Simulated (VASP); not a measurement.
# Nb3Si2O (P4/mbm) in VASP: notebook

The runs below take Nb3Si2O through single point, relaxation of cell and atoms, with PBE.

All numbers are computed with VASP 6.6.1; they aren't measurements. Logs are shortened: lines on timing, memory, paths and dates and some standing lists are left out, and cuts for length are marked.

## Step 1: The cell of the first run

It takes space group P4/mbm (No. 127, tetragonal). Conventional cell: a = 6.455 Å, b = 6.455 Å, c = 4.150 Å, α = 90.00°, β = 90.00°, γ = 90.00°. Within 2.7 Å of Nb (site symmetry 4/m) lie 2 O at 2.07 Å and 4 Si at 2.54 Å. Nb (site symmetry m2m) has 2 O at 2.36 Å and 6 Si at 2.69 to 2.92 Å and 4 Nb at 3.14 Å within 3.2 Å. Si (site symmetry m2m) has 1 Si at 2.32 Å and 8 Nb at 2.54 to 2.92 Å within 3.1 Å. O (site symmetry 4/m) has 6 Nb at 2.07 to 2.36 Å within 2.7 Å.

## Step 2: Single point, PBE, collinear spin, zero start

INCAR reads:

```
SYSTEM = Nb3Si2O
PREC = Accurate ; ENCUT = 520
EDIFF = 1E-6 ; ISMEAR = 0
SIGMA = 0.1 ; LREAL = .FALSE.
LASPH = .TRUE. ; NELM = 150
ALGO = Normal ; ISIF = 2
LWAVE = .FALSE. ; LCHARG = .FALSE.
ISPIN = 2 ; MAGMOM = 0 0 0 0 0 0 0 0 0 0 0 0
LORBIT = 11 ; LMAXMIX = 4
GGA = PE ; NBANDS = 69
KPAR = 2
```

KPOINTS reads:

```
regular mesh
0
G
  4 4 4
  0 0 0
```

POSCAR reads:

```
Nb3Si2O
1.0
    6.4551944235      0.0000000000      0.0000000000
    0.0000000000      6.4551944235      0.0000000000
    0.0000000000      0.0000000000      4.1496159783
Nb Si O
6 4 2
Direct
    0.5000000000      0.5000000000      0.0000000000
    0.8150703179      0.3150703179      0.5000000000
    0.0000000000      0.0000000000      0.0000000000
    0.1849296821      0.6849296821      0.5000000000
    0.3150703179      0.1849296821      0.5000000000
    0.6849296821      0.8150703179      0.5000000000
    0.1273042837      0.3726957163      0.0000000000
    0.8726957163      0.6273042837      0.0000000000
    0.3726957163      0.8726957163      0.0000000000
    0.6273042837      0.1273042837      0.0000000000
    0.5000000000      0.5000000000      0.5000000000
    0.0000000000      0.0000000000      0.5000000000
```

Potentials or basis: VASP PAW PBE potentials, release 64 (Nb_sv, Si, O).

Started as:

```sh
$ cat potpaw_PBE.64/Nb_sv/POTCAR potpaw_PBE.64/Si/POTCAR potpaw_PBE.64/O/POTCAR > POTCAR
$ mpirun -np 2 vasp_std > vasp.out
```

OUTCAR:

```text
SYSTEM = Nb3Si2O
   PREC = Accurate
   ENCUT = 520
   EDIFF = 1E-6
   ISMEAR = 0
   LREAL = .FALSE.
   LASPH = .TRUE.
   NELM = 150
   ISIF = 2
   ISPIN = 2
   LORBIT = 11
   GGA = PE

 ion  position               nearest neighbor table
   1  0.500  0.500  0.000-  11 2.07  11 2.07   9 2.54  10 2.54   7 2.54   8 2.54
   2  0.815  0.315  0.500-  11 2.36  12 2.36  10 2.69  10 2.69   7 2.92   7 2.92   8 2.92   8 2.92

   3  0.000  0.000  0.000-  12 2.07  12 2.07   9 2.54  10 2.54   7 2.54   8 2.54
   4  0.185  0.685  0.500-  11 2.36  12 2.36   9 2.69   9 2.69   7 2.92   7 2.92   8 2.92   8 2.92
[... 5 lines left out ...]
   7  0.127  0.373  0.000-   8 2.32   3 2.54   1 2.54   5 2.69   5 2.69   4 2.92   2 2.92   4 2.92
                             2 2.92
   8  0.873  0.627  0.000-   7 2.32   3 2.54   1 2.54   6 2.69   6 2.69   4 2.92   2 2.92   4 2.92
                             2 2.92
   9  0.373  0.873  0.000-  10 2.32   3 2.54   1 2.54   4 2.69   4 2.69   5 2.92   6 2.92   5 2.92
                             6 2.92
  10  0.627  0.127  0.000-   9 2.32   3 2.54   1 2.54   2 2.69   2 2.69   5 2.92   6 2.92   5 2.92
                             6 2.92
  11  0.500  0.500  0.500-   1 2.07   1 2.07   4 2.36   5 2.36   6 2.36   2 2.36
  12  0.000  0.000  0.500-   3 2.07   3 2.07   4 2.36   5 2.36   6 2.36   2 2.36

  LATTYP: Found a simple tetragonal cell.
 ALAT       =     6.4551944235
 C/A-ratio  =     0.6428336168

  Lattice vectors:

 A1 = (   6.4551944235,   0.0000000000,   0.0000000000)
 A2 = (   0.0000000000,   6.4551944235,   0.0000000000)
 A3 = (   0.0000000000,   0.0000000000,   4.1496159783)

Analysis of symmetry for initial positions (statically):
=====================================================================
 Subroutine PRICEL returns:
 Original cell was already a primitive cell.

 Routine SETGRP: Setting up the symmetry group for a
 simple tetragonal supercell.

 Subroutine GETGRP returns: Found 16 space group operations
 (whereof  8 operations were pure point group operations)
 out of a pool of 16 trial point group operations.

The static configuration has the point symmetry C_4h.
 The point group associated with its full space group is D_4h.

Analysis of symmetry for dynamics (positions and initial velocities):
=====================================================================
 Subroutine PRICEL returns:
 Original cell was already a primitive cell.

 Routine SETGRP: Setting up the symmetry group for a
 simple tetragonal supercell.

 Subroutine GETGRP returns: Found 16 space group operations
 (whereof  8 operations were pure point group operations)
 out of a pool of 16 trial point group operations.

The dynamic configuration has the point symmetry C_4h.
 The point group associated with its full space group is D_4h.

Analysis of structural, dynamic, and magnetic symmetry:
=====================================================================
 Subroutine PRICEL returns:
 Original cell was already a primitive cell.

 Routine SETGRP: Setting up the symmetry group for a
 simple tetragonal supercell.

 Subroutine GETGRP returns: Found 16 space group operations
 (whereof  8 operations were pure point group operations)
 out of a pool of 16 trial point group operations.

The overall configuration has the point symmetry C_4h.
 The point group associated with its full space group is D_4h.

 Subroutine INISYM returns: Found 16 space group operations
 (whereof  8 operations are pure point group operations),
 and found     1 'primitive' translations

----------------------------------------------------------------------------------------

                                     Primitive cell

  volume of cell :     172.9126

  direct lattice vectors                    reciprocal lattice vectors
     6.455194424  0.000000000  0.000000000     0.154914002  0.000000000  0.000000000
     0.000000000  6.455194424  0.000000000     0.000000000  0.154914002  0.000000000
     0.000000000  0.000000000  4.149615978     0.000000000  0.000000000  0.240986155

  length of vectors
     6.455194424  6.455194424  4.149615978     0.154914002  0.154914002  0.240986155

  position of ions in fractional coordinates (direct lattice)
     0.500000000  0.500000000  0.000000000
     0.815070318  0.315070318  0.500000000
     0.000000000  0.000000000  0.000000000
     0.184929682  0.684929682  0.500000000
     0.315070318  0.184929682  0.500000000
     0.684929682  0.815070318  0.500000000
     0.127304284  0.372695716  0.000000000
     0.872695716  0.627304284  0.000000000
     0.372695716  0.872695716  0.000000000
     0.627304284  0.127304284  0.000000000
     0.500000000  0.500000000  0.500000000
     0.000000000  0.000000000  0.500000000

  ion indices of the primitive-cell ions
[... 39 lines left out ...]

 Following reciprocal coordinates:
            Coordinates               Weight
  0.000000  0.000000  0.000000      1.000000
  0.250000  0.000000  0.000000      4.000000
  0.500000  0.000000  0.000000      2.000000
  0.250000  0.250000  0.000000      4.000000
  0.500000  0.250000  0.000000      4.000000
  0.500000  0.500000  0.000000      1.000000
[... 10 lines left out ...]
  0.500000  0.250000  0.500000      4.000000
  0.500000  0.500000  0.500000      1.000000
   k-points           NKPTS =     18   k-points in BZ     NKDIM =     18   number of bands    NBANDS=     69
   number of dos      NEDOS =    301   number of ions     NIONS =     12
   total plane-waves  NPLWV =  73728
   dimension x,y,z NGX =    48 NGY =   48 NGZ =   32
   dimension x,y,z NGXF=    96 NGYF=   96 NGZF=   64
   ions per type =               6   4   2
   NGX,Y,Z   is equivalent  to a cutoff of  12.36, 12.36, 12.82 a.u.
   NGXF,Y,Z  is equivalent  to a cutoff of  24.72, 24.72, 25.64 a.u.
 SYSTEM =  Nb3Si2O
   PREC   = accura    normal or accurate (medium, high low for compatibility)
   ISTART =      0    job   : 0-new  1-cont  2-samecut
   ICHARG =      2    charge: 1-file 2-atom 10-const
   ISPIN  =      2    spin polarized calculation?
   LNONCOLLINEAR =      F non collinear calculations
   LSORBIT =      F    spin-orbit coupling
   LASPH  =      T    aspherical Exc in radial PAW
   ENCUT  =  520.0 eV  38.22 Ry    6.18 a.u.  12.00 12.00  7.72*2*pi/ulx,y,z
   NELM   =    150;   NELMIN=  2; NELMDL= -5     # of ELM steps
   EDIFF  = 0.1E-05   stopping-criterion for ELM
   LREAL  =      F    real-space projection
   EDIFFG = 0.1E-04   stopping-criterion for IOM
   NSW    =      0    number of steps for IOM
   IBRION =     -1    ionic relax: 0-MD 1-quasi-New 2-CG
   NFREE  =      0    steps in history (QN), initial steepest desc. (CG)
   ISIF   =      2    stress and relaxation
   ISYM   =      2    0-nonsym 1-usesym 2-fastsym
   POTIM  = 0.5000    time-step for ionic-motion
   TEBEG  =    0.0;   TEEND  =   0.0 temperature during run
   PSTRESS=    0.0 pullay stress
   NELECT =     106.0000    total number of electrons
   NUPDOWN=      -1.0000    fix difference up-down
   EMIN   =  10.00;   EMAX   =-10.00  energy-range for DOS
   EFERMI =   0.00;   METHOD = LEGACY
   ISMEAR =     0;   SIGMA  =   0.10  broadening in eV -4-tet -1-fermi 0-gaus
   EFERMI_NEDOS =   21; number of points for ismear=-14 and -15
   IALGO  =     38    algorithm
   IMIX   =      4    mixing-type and parameters
     AMIX     =   0.40;   BMIX     =  1.00
     AMIX_MAG =   1.60;   BMIX_MAG =  1.00
  volume/ion in A,a.u.               =      14.41        97.24
  Fermi-wavevector in a.u.,A,eV,Ry     =   1.390704  2.628049 26.314439  1.934057
  Thomas-Fermi vector in A             =   2.514613
   LORBIT       =     11    0 simple, 1 ext, 2 COOP (PROOUT), +10 PAW based schemes
   GGA     = PE    functional components
   LHFCALC =     F    Hartree Fock is set to
   AEXX    =    0.0000 exact exchange contribution
   IVDW    =     0    specifies the selected vdW correction
   LEPSILON=     F    determine dielectric tensor
   LRPA    =     F    only Hartree local field effects (RPA)
 spin polarized calculation
 Gauss-broadening in eV      SIGMA  =   0.10
  energy-cutoff  :      520.00
  volume of cell :      172.91
 maximum number of plane-waves:      4676
   NGX = 25   NGY = 25   NGZ = 15

 number of electron     105.9999990 magnetization      -0.0000039

 number of electron     105.9999990 magnetization       0.0000037

 Free energy of the ion-electron system (eV)
  ---------------------------------------------------
  ext. energy  EPLUGINS =         0.00000000
  ---------------------------------------------------
  free energy    TOTEN  =      -101.82292554 eV

  energy without entropy =     -101.78863455  energy(sigma->0) =     -101.80578005

 E-fermi :  11.5416     XC(G=0): -12.2256

 val. band max:       11.5285236613   @ k =   0.2500   0.2500   0.5000
 cond. band min:      11.5724448119   @ k =   0.2500   0.0000   0.5000
 fundamental gap:      0.0439211506
 Fermi energy:        11.5415903210

 spin component 1

 k-point     1 :       0.0000    0.0000    0.0000
  band No.  band energies     occupation
      1     -44.0395      1.00000
      2     -44.0107      1.00000
      3     -44.0107      1.00000
      4     -44.0004      1.00000
      5     -43.4024      1.00000
      6     -43.3981      1.00000
[... 1213 lines left out ...]
     64      13.6640      0.00000
     65      14.5911      0.00000
 Fermi energy:        11.5415903210

 spin component 2

 k-point     1 :       0.0000    0.0000    0.0000
  band No.  band energies     occupation
      1     -44.0395      1.00000
      2     -44.0107      1.00000
      3     -44.0107      1.00000
      4     -44.0004      1.00000
      5     -43.4024      1.00000
      6     -43.3980      1.00000
[... 1213 lines left out ...]
     64      13.6640      0.00000
     65      14.5911      0.00000
 [bands above 65 left out]

------------------------ aborting loop because EDIFF is reached ----------------------------------------

  FORCE on cell =-STRESS in cart. coord.  units (eV):
  Direction    XX          YY          ZZ          XY          YZ          ZX
  --------------------------------------------------------------------------------------
  -------------------------------------------------------------------------------------
  Total       -0.9897900     -0.9897900      0.3990673      0.0000000     -0.0000000      0.0000000
  in kB       -9.1712198     -9.1712198      3.6976867      0.0000000     -0.0000000      0.0000000
  external PRESSURE =      -4.8815843 kB  Pullay stress =       0.0000000 kB

 VOLUME and BASIS-vectors are now :
 -----------------------------------------------------------------------------
  energy-cutoff  :      520.00
  volume of cell :      172.91
      direct lattice vectors                 reciprocal lattice vectors
     6.455194424  0.000000000  0.000000000     0.154914002  0.000000000  0.000000000
     0.000000000  6.455194424  0.000000000     0.000000000  0.154914002  0.000000000
     0.000000000  0.000000000  4.149615978     0.000000000  0.000000000  0.240986155

 POSITION                                       TOTAL-FORCE (eV/Angst)
 -----------------------------------------------------------------------------------
      3.22760      3.22760      0.00000        -0.000000     -0.000000     -0.000000
      5.26144      2.03384      2.07481         0.039083      0.039083     -0.000000
      0.00000      0.00000      0.00000        -0.000000     -0.000000     -0.000000
      1.19376      4.42135      2.07481        -0.039083     -0.039083      0.000000
      2.03384      1.19376      2.07481         0.039083     -0.039083     -0.000000
      4.42135      5.26144      2.07481        -0.039083      0.039083      0.000000
      0.82177      2.40582      0.00000        -0.014834      0.014834     -0.000000
      5.63342      4.04937      0.00000         0.014834     -0.014834      0.000000
      2.40582      5.63342      0.00000         0.014834      0.014834      0.000000
      4.04937      0.82177      0.00000        -0.014834     -0.014834     -0.000000
      3.22760      3.22760      2.07481        -0.000000     -0.000000     -0.000000
      0.00000      0.00000      2.07481        -0.000000     -0.000000     -0.000000
 -----------------------------------------------------------------------------------
    total drift:                               -0.000000     -0.000000      0.000000

  FREE ENERGIE OF THE ION-ELECTRON SYSTEM (eV)
  ---------------------------------------------------
  free  energy   TOTEN  =      -101.8229255407 eV

  energy  without entropy=     -101.7886345548  energy(sigma->0) =     -101.80578005

 total charge

# of ion       s       p       d       tot
------------------------------------------
    1        2.177   6.050   2.576  10.802
    2        2.135   5.985   2.431  10.551
    3        2.177   6.050   2.576  10.802
    4        2.135   5.985   2.431  10.551
    5        2.135   5.985   2.431  10.551
    6        2.135   5.985   2.431  10.551
    7        0.750   0.966   0.000   1.715
    8        0.750   0.966   0.000   1.715
    9        0.750   0.966   0.000   1.715
   10        0.750   0.966   0.000   1.715
   11        1.555   3.478   0.000   5.033
   12        1.555   3.478   0.000   5.033
--------------------------------------------------
tot         19.001  46.857  14.877  80.735

 magnetization (x)

# of ion       s       p       d       tot
------------------------------------------
    1        0.000   0.000   0.000   0.000
    2       -0.000  -0.000   0.000   0.000
    3        0.000   0.000   0.000   0.000
    4       -0.000  -0.000   0.000   0.000
    5       -0.000  -0.000   0.000   0.000
    6       -0.000  -0.000   0.000   0.000
    7       -0.000   0.000   0.000   0.000
    8       -0.000   0.000   0.000   0.000
    9       -0.000   0.000   0.000   0.000
   10       -0.000   0.000   0.000   0.000
   11        0.000  -0.000   0.000  -0.000
   12        0.000  -0.000   0.000  -0.000
--------------------------------------------------
tot          0.000  -0.000   0.000   0.000
```

It took 3.4 min on 2 MPI ranks of Intel Xeon Platinum 8488C (Sapphire Rapids), shared host; peak memory 0.48 GiB.

Results:

```
Free energy                                           : -101.8229 eV
Pressure                                              : -0.5 GPa
Largest force                                         : 0.055 eV/Å
Band gap on the k mesh                                : zero (filled and empty bands overlap)
Net moment                                            : 0.00 μB per cell
Valence electrons inside the program's atomic spheres : Nb 10.80, 10.55 (each value once); Si 1.72; O 5.03
```

Forces on the atoms (eV/Å):
```
Nb   0.000  0.000  0.000
Nb   0.039  0.039  0.000
Nb   0.000  0.000  0.000
Nb  -0.039 -0.039  0.000
Nb   0.039 -0.039  0.000
Nb  -0.039  0.039  0.000
Si  -0.015  0.015  0.000
Si   0.015 -0.015  0.000
Si   0.015  0.015  0.000
Si  -0.015 -0.015  0.000
O    0.000  0.000  0.000
O    0.000  0.000  0.000
```

Caveat: the k points lie up to 0.38 Å⁻¹ apart, too coarse for converged energies and pressures of a metal.

[end of part 1 of 2]

The gap in the log of VASP goes by the Fermi energy; the results here count the filled bands.